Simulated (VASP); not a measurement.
Here is a VASP 6.6.1 calculation.

File POSCAR:

```
Ni
1.0
    0.0000000000      2.5784067487      2.5784067487
    2.5784067487      0.0000000000      2.5784067487
    2.5784067487      2.5784067487      0.0000000000
Ni
2
Direct
    0.1250000000      0.1250000000      0.1250000000
    0.8750000000      0.8750000000      0.8750000000
```

File INCAR.step1:

```
SYSTEM = Ni
PREC = Accurate
ENCUT = 520
ISMEAR = -1
SIGMA = 0.05
LREAL = .FALSE.
LASPH = .TRUE.
NELM = 150
ISPIN = 2
MAGMOM = 0.93 0.93
LMAXMIX = 4
NBANDS = 21
GGA = PE
ALGO = Normal
EDIFF = 1E-4
LWAVE = .TRUE.
LCHARG = .FALSE.
```

INCAR.step2

```
SYSTEM = Ni
PREC = Accurate
ENCUT = 520
EDIFF = 1E-7
ISMEAR = -1
SIGMA = 0.05
LREAL = .FALSE.
LASPH = .TRUE.
NELM = 150
ALGO = Normal
ISIF = 2
LWAVE = .FALSE.
LCHARG = .TRUE.
ISPIN = 2
MAGMOM = 0.93 0.93
LORBIT = 11
LMAXMIX = 4
METAGGA = R2SCAN
LMIXTAU = .TRUE.
LELF = .TRUE.
LVHAR = .TRUE.
NBANDS = 21
ISTART = 1
```

KPOINTS

```
regular mesh
0
G
  12 12 12
  0 0 0
```

Potentials or basis: VASP PAW PBE potentials, release 64 (Ni).

Command:

```console
$ cat potpaw_PBE.64/Ni/POTCAR > POTCAR
$ cp INCAR.step1 INCAR
$ mpirun -np 1 vasp_std > vasp.out
$ cp INCAR.step2 INCAR
$ mpirun -np 1 vasp_std > vasp.out
```

Problem. Predict the site moments.

Solution. Ni +0.88 μB.

Problem. Estimate the net moment.

Solution. 1.73 μB per cell.

Caveat: the cell stands under tension.

The r2SCAN single point behind this (2 atoms in its input) took 3.4 min of wall time on one MPI rank of Intel Xeon 6975P-C (Granite Rapids). The host was shared with other jobs.
